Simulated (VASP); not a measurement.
# CuO (C2/c) in VASP: single point with LDA

Aim: the single point of CuO with LDA.

Everything below comes from runs of VASP 6.6.1. Logs are shortened: lines on timing, memory, paths and dates and some standing lists are left out, and cuts for length are marked.

### Step 1. The cell of the first run

The structure is monoclinic, space group C2/c (No. 15). Conventional cell: a = 4.684 Å, b = 3.423 Å, c = 5.129 Å, α = 90.00°, β = 99.54°, γ = 90.00°. Cu (site symmetry -1) has 4 O at 1.95 to 1.96 Å within 2.6 Å. Within 3.0 Å of O (site symmetry 2) lie 6 Cu at 1.95 to 2.78 Å and 6 O at 2.62 to 2.90 Å.

### Step 2. Single point, LDA

File INCAR:

```
SYSTEM = CuO
ALGO = Normal
EDIFF = 1E-6
ENCUT = 600
GGA_COMPAT = .False.
ISIF = 2
ISMEAR = 1
LASPH = .True.
LCHARG = .False.
LREAL = .False.
LWAVE = .False.
NBANDS = 25
NELM = 120
PREC = Accurate
SIGMA = 0.1
```

File KPOINTS:

```
k-points
0
Gamma
  7 7 4
  0 0 0
```

File POSCAR:

```
CuO
1.0
    2.3418500000     -1.7113000000      0.0000000000
    2.3418500000      1.7113000000      0.0000000000
   -0.8500270000      0.0000000000      5.0578690000
Cu O
2 2
Direct
    0.0000000000      0.5000000000      0.0000000000
    0.5000000000      0.0000000000      0.5000000000
    0.5816000000      0.4184000000      0.2500000000
    0.4184000000      0.5816000000      0.7500000000
```

Potentials or basis: VASP PAW LDA potentials, release 64 (Cu, O).

Started as:

```sh
> cat potpaw_LDA.64/Cu/POTCAR potpaw_LDA.64/O/POTCAR > POTCAR
> mpirun -np 1 vasp_std > vasp.out
```

OUTCAR:

```text
SYSTEM = CuO
   EDIFF = 1E-6
   ENCUT = 600
   ISIF = 2
   ISMEAR = 1
   LASPH = .True.
   LREAL = .False.
   NELM = 120
   PREC = Accurate

 ion  position               nearest neighbor table
   1  0.000  0.500  0.000-   3 1.95   4 1.95   4 1.96   3 1.96
   2  0.500  0.000  0.500-   4 1.95   3 1.95   4 1.96   3 1.96
   3  0.582  0.418  0.250-   2 1.95   1 1.95   2 1.96   1 1.96
   4  0.418  0.582  0.750-   1 1.95   2 1.95   2 1.96   1 1.96

  LATTYP: Found a base centered monoclinic cell.
 ALAT       =     4.6837000000
 B/A-ratio  =     0.7307470589
 C/A-ratio  =     1.0950316075
 COS(beta)  =    -0.1657360545

  Lattice vectors:

 A1 = (   2.3418500000,  -1.7113000000,   0.0000000000)
 A2 = (   2.3418500000,   1.7113000000,   0.0000000000)
 A3 = (  -0.8500270000,   0.0000000000,   5.0578690000)

Analysis of symmetry for initial positions (statically):
=====================================================================
 Subroutine PRICEL returns:
 Original cell was already a primitive cell.

 Routine SETGRP: Setting up the symmetry group for a
 base centered monoclinic supercell.

 Subroutine GETGRP returns: Found  4 space group operations
 (whereof  2 operations were pure point group operations)
 out of a pool of  4 trial point group operations.

The static configuration has the point symmetry S_2 .
 The point group associated with its full space group is C_2h.

Analysis of symmetry for dynamics (positions and initial velocities):
=====================================================================
 Subroutine PRICEL returns:
 Original cell was already a primitive cell.

 Routine SETGRP: Setting up the symmetry group for a
 base centered monoclinic supercell.

 Subroutine GETGRP returns: Found  4 space group operations
 (whereof  2 operations were pure point group operations)
 out of a pool of  4 trial point group operations.

The dynamic configuration has the point symmetry S_2 .
 The point group associated with its full space group is C_2h.

 Subroutine INISYM returns: Found  4 space group operations
 (whereof  2 operations are pure point group operations),
 and found     1 'primitive' translations

----------------------------------------------------------------------------------------

                                     Primitive cell

  volume of cell :      40.5399

  direct lattice vectors                    reciprocal lattice vectors
     2.341850000 -1.711300000  0.000000000     0.213506416 -0.292175539  0.035881953
     2.341850000  1.711300000  0.000000000     0.213506416  0.292175539  0.035881953
    -0.850027000  0.000000000  5.057869000     0.000000000  0.000000000  0.197711724

  length of vectors
     2.900484289  2.900484289  5.128799540     0.363646875  0.363646875  0.197711724

  position of ions in fractional coordinates (direct lattice)
     1.000000000  0.500000000  0.000000000
     0.500000000  1.000000000  0.500000000
     0.581600000  0.418400000  0.250000000
     0.418400000  0.581600000  0.750000000

  ion indices of the primitive-cell ions
   primitive index   ion index
                 1           1
                 2           2
                 3           3
                 4           4

----------------------------------------------------------------------------------------

 KPOINTS: k-points

Automatic generation of k-mesh.
 Grid dimensions read from file:
 generate k-points for:    7    7    4

 Generating k-lattice:

  Cartesian coordinates                     Fractional coordinates (reciprocal lattice)
     0.030500917 -0.041739363  0.005125993     0.142857143  0.000000000  0.000000000
     0.030500917  0.041739363  0.005125993     0.000000000  0.142857143  0.000000000
     0.000000000  0.000000000  0.049427931     0.000000000  0.000000000  0.250000000

  Length of vectors
     0.051949554  0.051949554  0.049427931

  Shift w.r.t. Gamma in fractional coordinates (k-lattice)
     0.000000000  0.000000000  0.000000000

 Subroutine IBZKPT returns following result:
 ===========================================

 Found     60 irreducible k-points:

 Following reciprocal coordinates:
            Coordinates               Weight
  0.000000  0.000000  0.000000      1.000000
  0.142857 -0.000000 -0.000000      4.000000
  0.285714  0.000000 -0.000000      4.000000
  0.428571 -0.000000 -0.000000      4.000000
  0.142857  0.142857 -0.000000      2.000000
  0.285714  0.142857 -0.000000      4.000000
[... 16 lines left out ...]
 -0.142857  0.000000  0.250000      4.000000
  0.142857  0.142857  0.250000      2.000000
 [... further k-points ...]
   k-points           NKPTS =     60   k-points in BZ     NKDIM =     60   number of bands    NBANDS=     25
   number of dos      NEDOS =    301   number of ions     NIONS =      4
   total plane-waves  NPLWV =  24192
   dimension x,y,z NGX =    24 NGY =   24 NGZ =   42
   dimension x,y,z NGXF=    48 NGYF=   48 NGZF=   84
   ions per type =               2   2
   NGX,Y,Z   is equivalent  to a cutoff of  13.76, 13.76, 13.61 a.u.
   NGXF,Y,Z  is equivalent  to a cutoff of  27.51, 27.51, 27.23 a.u.
 SYSTEM =  CuO
   PREC   = accura    normal or accurate (medium, high low for compatibility)
   ISTART =      0    job   : 0-new  1-cont  2-samecut
   ICHARG =      2    charge: 1-file 2-atom 10-const
   ISPIN  =      1    spin polarized calculation?
   LNONCOLLINEAR =      F non collinear calculations
   LSORBIT =      F    spin-orbit coupling
   LASPH  =      T    aspherical Exc in radial PAW
   ENCUT  =  600.0 eV  44.10 Ry    6.64 a.u.   5.79  5.79 10.24*2*pi/ulx,y,z
   NELM   =    120;   NELMIN=  2; NELMDL= -5     # of ELM steps
   EDIFF  = 0.1E-05   stopping-criterion for ELM
   LREAL  =      F    real-space projection
   EDIFFG = 0.1E-04   stopping-criterion for IOM
   NSW    =      0    number of steps for IOM
   IBRION =     -1    ionic relax: 0-MD 1-quasi-New 2-CG
   NFREE  =      0    steps in history (QN), initial steepest desc. (CG)
   ISIF   =      2    stress and relaxation
   ISYM   =      2    0-nonsym 1-usesym 2-fastsym
   POTIM  = 0.5000    time-step for ionic-motion
   TEBEG  =    0.0;   TEEND  =   0.0 temperature during run
   PSTRESS=    0.0 pullay stress
   NELECT =      34.0000    total number of electrons
   NUPDOWN=      -1.0000    fix difference up-down
   EMIN   =  10.00;   EMAX   =-10.00  energy-range for DOS
   EFERMI =   0.00;   METHOD = LEGACY
   ISMEAR =     1;   SIGMA  =   0.10  broadening in eV -4-tet -1-fermi 0-gaus
   EFERMI_NEDOS =   21; number of points for ismear=-14 and -15
   IALGO  =     38    algorithm
   IMIX   =      4    mixing-type and parameters
     AMIX     =   0.40;   BMIX     =  1.00
     AMIX_MAG =   1.60;   BMIX_MAG =  1.00
  volume/ion in A,a.u.               =      10.13        68.39
  Fermi-wavevector in a.u.,A,eV,Ry     =   1.543856  2.917465 32.429381  2.383492
  Thomas-Fermi vector in A             =   2.649460
   LORBIT       =      0    0 simple, 1 ext, 2 COOP (PROOUT), +10 PAW based schemes
   GGA     = CA    functional components
   LHFCALC =     F    Hartree Fock is set to
   AEXX    =    0.0000 exact exchange contribution
   IVDW    =     0    specifies the selected vdW correction
   LEPSILON=     F    determine dielectric tensor
   LRPA    =     F    only Hartree local field effects (RPA)
 non-spin polarized calculation
 Methfessel and Paxton  Order N= 1 SIGMA  =   0.10
  energy-cutoff  :      600.00
  volume of cell :       40.54
 maximum number of plane-waves:      1364
   NGX = 11   NGY = 11   NGZ = 21

 number of electron      33.9999983 magnetization

 Free energy of the ion-electron system (eV)
  ---------------------------------------------------
  ext. energy  EPLUGINS =         0.00000000
  ---------------------------------------------------
  free energy    TOTEN  =       -23.15142962 eV

  energy without entropy =      -23.14929225  energy(sigma->0) =      -23.15071716

 E-fermi :   5.3824     XC(G=0): -12.4345

 val. band max:        5.3667195493   @ k =   0.4286  -0.0000  -0.0000
 cond. band min:       5.3990864556   @ k =  -0.1429   0.0000   0.2500
 fundamental gap:      0.0323669063
 Fermi energy:         5.3824019423

 k-point     1 :       0.0000    0.0000    0.0000
  band No.  band energies     occupation
      1     -14.2401      2.00000
      2     -12.8448      2.00000
      3      -2.8191      2.00000
      4      -0.2129      2.00000
      5       0.1930      2.00000
      6       2.0491      2.00000
[... 17 lines left out ...]
     24      21.6319      0.00000
     25      22.0108      0.00000

 k-point     2 :       0.1429   -0.0000   -0.0000
  band No.  band energies     occupation
      1     -14.0992      2.00000
      2     -12.8005      2.00000
      3      -2.5981      2.00000
      4      -0.2479      2.00000
      5       0.1398      2.00000
      6       0.8375      2.00000
[... 17 lines left out ...]
     24      20.8092      0.00000
     25      21.9774      0.00000

 k-point     3 :       0.2857    0.0000   -0.0000
  band No.  band energies     occupation
      1     -13.7592      2.00000
      2     -12.6987      2.00000
      3      -2.0842      2.00000
      4      -0.7615      2.00000
      5      -0.3466      2.00000
      6       0.1648      2.00000
[... 17 lines left out ...]
     24      19.3301      0.00000
     25      21.3710      0.00000

 k-point     4 :       0.4286   -0.0000   -0.0000
  band No.  band energies     occupation
      1     -13.4569      2.00000
      2     -12.6162      2.00000
      3      -1.7734      2.00000
      4      -1.6459      2.00000
      5      -0.3755      2.00000
      6       0.1839      2.00000
[... 17 lines left out ...]
     24      18.1146      0.00000
     25      20.9098      0.00000
[... 477 lines left out ...]
 k-point    22 :      -0.2857   -0.0000    0.2500
  band No.  band energies     occupation
      1     -13.6482      2.00000
      2     -12.8472      2.00000
      3      -1.7134      2.00000
      4      -0.5626      2.00000
      5      -0.3665      2.00000
      6       0.0938      2.00000
[... 17 lines left out ...]
     24      19.8775      0.00000
     25      21.8904      0.00000

 k-point    23 :      -0.1429    0.0000    0.2500
  band No.  band energies     occupation
      1     -13.9563      2.00000
      2     -13.0015      2.00000
      3      -2.0972      2.00000
      4      -0.1884      2.00000
      5       0.1332      2.00000
      6       0.9023      2.00000
[... 17 lines left out ...]
     24      20.2507      0.00000
     25      22.2617      0.00000

 k-point    24 :       0.1429    0.1429    0.2500
  band No.  band energies     occupation
      1     -13.8201      2.00000
      2     -13.0467      2.00000
      3      -1.9285      2.00000
      4      -0.0415      2.00000
      5      -0.0101      2.00000
      6       0.7496      2.00000
[... 17 lines left out ...]
     24      20.4306      0.00000
     25      21.1553      0.00000

 [... further k-points ...]

------------------------ aborting loop because EDIFF is reached ----------------------------------------

  FORCE on cell =-STRESS in cart. coord.  units (eV):
  Direction    XX          YY          ZZ          XY          YZ          ZX
  --------------------------------------------------------------------------------------
  -------------------------------------------------------------------------------------
  Total       -2.4806721     -1.3534092     -2.9428742      0.0000000      0.0000000      0.0696459
  in kB      -98.0386105    -53.4880680   -116.3052937      0.0000000      0.0000000      2.7524754
  external PRESSURE =     -89.2773241 kB  Pullay stress =       0.0000000 kB

 VOLUME and BASIS-vectors are now :
 -----------------------------------------------------------------------------
  energy-cutoff  :      600.00
  volume of cell :       40.54
      direct lattice vectors                 reciprocal lattice vectors
     2.341850000 -1.711300000  0.000000000     0.213506416 -0.292175539  0.035881953
     2.341850000  1.711300000  0.000000000     0.213506416  0.292175539  0.035881953
    -0.850027000  0.000000000  5.057869000     0.000000000  0.000000000  0.197711724

 POSITION                                       TOTAL-FORCE (eV/Angst)
 -----------------------------------------------------------------------------------
      1.17092      0.85565      0.00000        -0.000000      0.000000      0.000000
      0.74591     -0.85565      2.52893        -0.000000      0.000000      0.000000
      2.12934     -0.27928      1.26447         0.000000      0.454100     -0.000000
      1.70433      0.27928      3.79340         0.000000     -0.454100      0.000000
 -----------------------------------------------------------------------------------
    total drift:                                0.000000     -0.000000     -0.000000

  FREE ENERGIE OF THE ION-ELECTRON SYSTEM (eV)
  ---------------------------------------------------
  free  energy   TOTEN  =       -23.1514296203 eV

  energy  without entropy=      -23.1492922533  energy(sigma->0) =      -23.15071716
```

Run time: 48 s. Hardware: 1 thread of Intel Xeon (Emerald Rapids), shared host; peak memory 0.19 GiB.

What came out:

```
Free energy            : -23.1514 eV
Pressure               : -8.9 GPa
Largest force          : 0.454 eV/Å
Band gap on the k mesh : zero (bands 17 and 18 overlap by 0.65 eV)
```

Forces in eV/Å, atoms in the order of the input:
```
Cu   0.000  0.000  0.000
Cu   0.000  0.000  0.000
O    0.000  0.454  0.000
O    0.000 -0.454  0.000
```

Stress tensor (GPa, compression positive):
```
 -9.80   0.00   0.28
  0.00  -5.35   0.00
  0.28   0.00 -11.63
```

Levels at points of the mesh, in eV from the Fermi level:
```csv
k point,band 15,band 16,band 17,band 18,band 19,band 20
"(0.00, 0.00, 0.00)",-2.17,-1.64,0.23,0.94,1.75,5.98
"(0.00, 0.00, 0.50)",-1.49,-1.49,0.23,0.23,3.94,3.94
```

Caveat: the stress differs along the axes, from -12 to -5 GPa; semilocal functionals often make such compounds metallic where correlation or magnetic order opens a gap, which also shifts bond lengths.

The gap in the log of VASP goes by the Fermi energy; the results here count the filled bands.